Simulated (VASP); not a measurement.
# TaC2 (P4/mmm) in VASP: single point with PBE

Aim: the single point of TaC2 with PBE.

Everything below comes from runs of VASP 6.6.1. Logs are shortened: lines on timing, memory, paths and dates and some standing lists are left out, and cuts for length are marked.

### 1 The cell of the first run

It takes space group P4/mmm (No. 123, tetragonal). The conventional cell has a = 4.210 Å, b = 4.210 Å, c = 2.836 Å, α = 90.00°, β = 90.00°, γ = 90.00°. Ta (site symmetry 4/mmm) has 4 C at 2.11 Å and 2 Ta at 2.84 Å within 2.9 Å. C (site symmetry mmm) has 2 Ta at 2.11 Å and 6 C at 2.84 to 2.98 Å within 3.0 Å.

The cell was generated, and may not be a known phase.

### 2 Single point, PBE

Contents of INCAR:

```
SYSTEM = TaC2
  PREC = Accurate
  ENCUT = 600
  EDIFF = 1E-6
  ISMEAR = 0
  SIGMA = 0.1
  LREAL = .FALSE.
  LASPH = .TRUE.
  NELM = 120
  ALGO = Normal
  ISIF = 2
  LWAVE = .FALSE.
  LCHARG = .FALSE.
  GGA = PE
  NBANDS = 16
  GGA_COMPAT = .FALSE.
```

Contents of KPOINTS:

```
Automatic mesh
0
G
  6 6 4
  0 0 0
```

Contents of POSCAR:

```
TaC2
1.0
    4.2102113450      0.0000000000      0.0000000000
    0.0000000000      4.2102113450      0.0000000000
    0.0000000000      0.0000000000      2.8356042082
Ta C
1 2
Direct
    0.0000000000      0.0000000000      0.5000000000
    0.0000000000      0.5000000000      0.5000000000
    0.5000000000      0.0000000000      0.5000000000
```

Potentials or basis: VASP PAW PBE potentials, release 64 (Ta_pv, C).

On the command line:

```console
cat potpaw_PBE.64/Ta_pv/POTCAR potpaw_PBE.64/C/POTCAR > POTCAR
mpirun -np 1 vasp_std > vasp.out
```

OUTCAR:

```text
SYSTEM = TaC2
   PREC = Accurate
   ENCUT = 600
   EDIFF = 1E-6
   ISMEAR = 0
   LREAL = .FALSE.
   LASPH = .TRUE.
   NELM = 120
   ISIF = 2
   GGA = PE

 ion  position               nearest neighbor table
   1  0.000  0.000  0.500-   2 2.11   3 2.11   2 2.11   3 2.11
   2  0.000  0.500  0.500-   1 2.11   1 2.11
   3  0.500  0.000  0.500-   1 2.11   1 2.11

  LATTYP: Found a simple tetragonal cell.
 ALAT       =     4.2102113450
 C/A-ratio  =     0.6735063815

  Lattice vectors:

 A1 = (   4.2102113450,   0.0000000000,   0.0000000000)
 A2 = (   0.0000000000,   4.2102113450,   0.0000000000)
 A3 = (   0.0000000000,   0.0000000000,   2.8356042082)

Analysis of symmetry for initial positions (statically):
=====================================================================
 Subroutine PRICEL returns:
 Original cell was already a primitive cell.

 Routine SETGRP: Setting up the symmetry group for a
 simple tetragonal supercell.

 Subroutine GETGRP returns: Found 16 space group operations
 (whereof 16 operations were pure point group operations)
 out of a pool of 16 trial point group operations.

The static configuration has the point symmetry D_4h.

Analysis of symmetry for dynamics (positions and initial velocities):
=====================================================================
 Subroutine PRICEL returns:
 Original cell was already a primitive cell.

 Routine SETGRP: Setting up the symmetry group for a
 simple tetragonal supercell.

 Subroutine GETGRP returns: Found 16 space group operations
 (whereof 16 operations were pure point group operations)
 out of a pool of 16 trial point group operations.

The dynamic configuration has the point symmetry D_4h.

 Subroutine INISYM returns: Found 16 space group operations
 (whereof 16 operations are pure point group operations),
 and found     1 'primitive' translations

----------------------------------------------------------------------------------------

                                     Primitive cell

  volume of cell :      50.2636

  direct lattice vectors                    reciprocal lattice vectors
     4.210211345  0.000000000  0.000000000     0.237517768  0.000000000  0.000000000
     0.000000000  4.210211345  0.000000000     0.000000000  0.237517768  0.000000000
     0.000000000  0.000000000  2.835604208     0.000000000  0.000000000  0.352658526

  length of vectors
     4.210211345  4.210211345  2.835604208     0.237517768  0.237517768  0.352658526

  position of ions in fractional coordinates (direct lattice)
     0.000000000  0.000000000  0.500000000
     0.000000000  0.500000000  0.500000000
     0.500000000  0.000000000  0.500000000

  ion indices of the primitive-cell ions
   primitive index   ion index
                 1           1
                 2           2
                 3           3

----------------------------------------------------------------------------------------

 KPOINTS: Automatic mesh

Automatic generation of k-mesh.
 Grid dimensions read from file:
 generate k-points for:    6    6    4

 Generating k-lattice:

  Cartesian coordinates                     Fractional coordinates (reciprocal lattice)
     0.039586295  0.000000000  0.000000000     0.166666667  0.000000000  0.000000000
     0.000000000  0.039586295  0.000000000     0.000000000  0.166666667  0.000000000
     0.000000000  0.000000000  0.088164631     0.000000000  0.000000000  0.250000000

  Length of vectors
     0.039586295  0.039586295  0.088164631

  Shift w.r.t. Gamma in fractional coordinates (k-lattice)
     0.000000000  0.000000000  0.000000000

 Subroutine IBZKPT returns following result:
 ===========================================

 Found     30 irreducible k-points:

 Following reciprocal coordinates:
            Coordinates               Weight
  0.000000  0.000000  0.000000      1.000000
  0.166667  0.000000  0.000000      4.000000
  0.333333  0.000000  0.000000      4.000000
  0.500000  0.000000  0.000000      2.000000
  0.166667  0.166667  0.000000      4.000000
  0.333333  0.166667  0.000000      8.000000
[... 16 lines left out ...]
  0.333333  0.000000  0.500000      4.000000
  0.500000  0.000000  0.500000      2.000000
 [... further k-points ...]
   k-points           NKPTS =     30   k-points in BZ     NKDIM =     30   number of bands    NBANDS=     16
   number of dos      NEDOS =    301   number of ions     NIONS =      3
   total plane-waves  NPLWV =  31104
   dimension x,y,z NGX =    36 NGY =   36 NGZ =   24
   dimension x,y,z NGXF=    72 NGYF=   72 NGZF=   48
   ions per type =               1   2
   NGX,Y,Z   is equivalent  to a cutoff of  14.22, 14.22, 14.07 a.u.
   NGXF,Y,Z  is equivalent  to a cutoff of  28.43, 28.43, 28.14 a.u.
 SYSTEM =  TaC2
   PREC   = accura    normal or accurate (medium, high low for compatibility)
   ISTART =      0    job   : 0-new  1-cont  2-samecut
   ICHARG =      2    charge: 1-file 2-atom 10-const
   ISPIN  =      1    spin polarized calculation?
   LNONCOLLINEAR =      F non collinear calculations
   LSORBIT =      F    spin-orbit coupling
   LASPH  =      T    aspherical Exc in radial PAW
   ENCUT  =  600.0 eV  44.10 Ry    6.64 a.u.   8.41  8.41  5.66*2*pi/ulx,y,z
   NELM   =    120;   NELMIN=  2; NELMDL= -5     # of ELM steps
   EDIFF  = 0.1E-05   stopping-criterion for ELM
   LREAL  =      F    real-space projection
   EDIFFG = 0.1E-04   stopping-criterion for IOM
   NSW    =      0    number of steps for IOM
   IBRION =     -1    ionic relax: 0-MD 1-quasi-New 2-CG
   NFREE  =      0    steps in history (QN), initial steepest desc. (CG)
   ISIF   =      2    stress and relaxation
   ISYM   =      2    0-nonsym 1-usesym 2-fastsym
   POTIM  = 0.5000    time-step for ionic-motion
   TEBEG  =    0.0;   TEEND  =   0.0 temperature during run
   PSTRESS=    0.0 pullay stress
   NELECT =      19.0000    total number of electrons
   NUPDOWN=      -1.0000    fix difference up-down
   EMIN   =  10.00;   EMAX   =-10.00  energy-range for DOS
   EFERMI =   0.00;   METHOD = LEGACY
   ISMEAR =     0;   SIGMA  =   0.10  broadening in eV -4-tet -1-fermi 0-gaus
   EFERMI_NEDOS =   21; number of points for ismear=-14 and -15
   IALGO  =     38    algorithm
   IMIX   =      4    mixing-type and parameters
     AMIX     =   0.40;   BMIX     =  1.00
     AMIX_MAG =   1.60;   BMIX_MAG =  1.00
  volume/ion in A,a.u.               =      16.75       113.07
  Fermi-wavevector in a.u.,A,eV,Ry     =   1.183700  2.236868 19.063737  1.401145
  Thomas-Fermi vector in A             =   2.319929
   LORBIT       =      0    0 simple, 1 ext, 2 COOP (PROOUT), +10 PAW based schemes
   GGA     = PE    functional components
   LHFCALC =     F    Hartree Fock is set to
   AEXX    =    0.0000 exact exchange contribution
   IVDW    =     0    specifies the selected vdW correction
   LEPSILON=     F    determine dielectric tensor
   LRPA    =     F    only Hartree local field effects (RPA)
 non-spin polarized calculation
 Gauss-broadening in eV      SIGMA  =   0.10
  energy-cutoff  :      600.00
  volume of cell :       50.26
 maximum number of plane-waves:      1700
 NGX is ok and might be reduce to    36

 number of electron      19.0000001 magnetization

 Free energy of the ion-electron system (eV)
  ---------------------------------------------------
  ext. energy  EPLUGINS =         0.00000000
  ---------------------------------------------------
  free energy    TOTEN  =       -23.30702014 eV

  energy without entropy =      -23.29795788  energy(sigma->0) =      -23.30248901

 E-fermi :   1.6964     XC(G=0):  -9.8914

 val. band max:        1.6690527577   @ k =   0.3333   0.0000   0.0000
 cond. band min:       1.7124806149   @ k =   0.3333   0.0000   0.2500
 fundamental gap:      0.0434278572
 Fermi energy:         1.6964272997

 k-point     1 :       0.0000    0.0000    0.0000
  band No.  band energies     occupation
      1     -32.0721      2.00000
      2     -32.0721      2.00000
      3     -31.8765      2.00000
      4      -9.4527      2.00000
      5      -7.8070      2.00000
      6      -0.8041      2.00000
[... 8 lines left out ...]
     15       5.7025      0.00000
     16       8.6546      0.00000

 k-point     2 :       0.1667    0.0000    0.0000
  band No.  band energies     occupation
      1     -32.0764      2.00000
      2     -32.0717      2.00000
      3     -31.8762      2.00000
      4      -9.2516      2.00000
      5      -7.7233      2.00000
      6      -0.8441      2.00000
[... 8 lines left out ...]
     15       6.7336      0.00000
     16       9.2952      0.00000

 k-point     3 :       0.3333    0.0000    0.0000
  band No.  band energies     occupation
      1     -32.0849      2.00000
      2     -32.0707      2.00000
      3     -31.8756      2.00000
      4      -8.8436      2.00000
      5      -7.4383      2.00000
      6      -1.8356      2.00000
[... 8 lines left out ...]
     15       8.0652      0.00000
     16       9.7570      0.00000

 k-point     4 :       0.5000    0.0000    0.0000
  band No.  band energies     occupation
      1     -32.0891      2.00000
      2     -32.0702      2.00000
      3     -31.8752      2.00000
      4      -8.6551      2.00000
      5      -7.1721      2.00000
      6      -2.6431      2.00000
[... 8 lines left out ...]
     15       8.6688      0.00000
     16       9.8633      0.00000
[... 324 lines left out ...]
 k-point    22 :       0.1667    0.0000    0.5000
  band No.  band energies     occupation
      1     -32.7212      2.00000
      2     -31.9812      2.00000
      3     -31.9775      2.00000
      4      -7.7155      2.00000
      5      -6.5645      2.00000
      6      -1.5003      2.00000
[... 8 lines left out ...]
     15       9.1757      0.00000
     16      10.1451      0.00000

 k-point    23 :       0.3333    0.0000    0.5000
  band No.  band energies     occupation
      1     -32.7200      2.00000
      2     -31.9878      2.00000
      3     -31.9767      2.00000
      4      -7.3983      2.00000
      5      -6.1119      2.00000
      6      -1.9225      2.00000
[... 8 lines left out ...]
     15       9.2004      0.00000
     16       9.2133      0.00000

 k-point    24 :       0.5000    0.0000    0.5000
  band No.  band energies     occupation
      1     -32.7194      2.00000
      2     -31.9911      2.00000
      3     -31.9763      2.00000
      4      -7.2846      2.00000
      5      -5.6720      2.00000
      6      -2.1229      2.00000
[... 8 lines left out ...]
     15       8.2915      0.00000
     16       9.2105      0.00000

 [... further k-points ...]

------------------------ aborting loop because EDIFF is reached ----------------------------------------

  FORCE on cell =-STRESS in cart. coord.  units (eV):
  Direction    XX          YY          ZZ          XY          YZ          ZX
  --------------------------------------------------------------------------------------
  -------------------------------------------------------------------------------------
  Total        0.0631583      0.0631583      0.0098453      0.0000000     -0.0000000      0.0000000
  in kB        2.0132019      2.0132019      0.3138242      0.0000000     -0.0000000      0.0000000
  external PRESSURE =       1.4467427 kB  Pullay stress =       0.0000000 kB

 VOLUME and BASIS-vectors are now :
 -----------------------------------------------------------------------------
  energy-cutoff  :      600.00
  volume of cell :       50.26
      direct lattice vectors                 reciprocal lattice vectors
     4.210211345  0.000000000  0.000000000     0.237517768  0.000000000  0.000000000
     0.000000000  4.210211345  0.000000000     0.000000000  0.237517768  0.000000000
     0.000000000  0.000000000  2.835604208     0.000000000  0.000000000  0.352658526

 POSITION                                       TOTAL-FORCE (eV/Angst)
 -----------------------------------------------------------------------------------
      0.00000      0.00000      1.41780         0.000000      0.000000      0.000000
      0.00000      2.10511      1.41780         0.000000      0.000000      0.000000
      2.10511      0.00000      1.41780         0.000000      0.000000      0.000000
 -----------------------------------------------------------------------------------
    total drift:                                0.000000      0.000000      0.000000

  FREE ENERGIE OF THE ION-ELECTRON SYSTEM (eV)
  ---------------------------------------------------
  free  energy   TOTEN  =       -23.3070201372 eV

  energy  without entropy=      -23.2979578786  energy(sigma->0) =      -23.30248901
```

Run time: 22 s. Hardware: 1 thread of Intel Xeon 8481C, shared host; peak memory 0.19 GiB.

Results:

| Quantity | Value |
| --- | --- |
| Free energy | -23.3070 eV |
| Pressure | 0.1 GPa |
| Band gap on the k mesh | zero (an odd number of electrons rules out a gap without spin polarisation) |

Levels at points of the mesh, in eV from the Fermi level:
```csv
k point,band 6,band 7,band 8,band 9,band 10,band 11,band 12,band 13,band 14,band 15
"(0.00, 0.00, 0.00)",-2.50,-1.27,-1.27,1.40,1.47,1.47,2.36,3.10,4.01,4.01
"(0.50, 0.00, 0.00)",-4.34,-2.37,-1.94,-0.29,-0.18,1.00,2.73,4.03,5.49,6.97
"(0.50, 0.50, 0.00)",-4.99,-4.01,-3.81,-2.27,1.03,1.03,2.44,6.14,6.98,6.98
"(0.00, 0.00, 0.50)",-3.00,-0.78,-0.34,-0.34,-0.03,-0.03,2.09,2.09,2.25,7.43
"(0.50, 0.00, 0.50)",-3.82,-3.52,-2.01,-0.93,-0.23,0.83,0.85,4.32,5.93,6.60
"(0.50, 0.50, 0.50)",-3.77,-3.69,-3.69,-3.30,-2.72,2.97,4.35,4.35,4.50,6.80
```

Caveat: the k points lie up to 0.55 Å⁻¹ apart, too coarse for converged energies and pressures of a metal; spin-orbit coupling is left out, which moves the levels of the heavy elements; an odd number of electrons without spin polarisation forces a metal; a magnetic or distorted state may lie lower.

The gap in the log of VASP goes by the Fermi energy; the results here count the filled bands.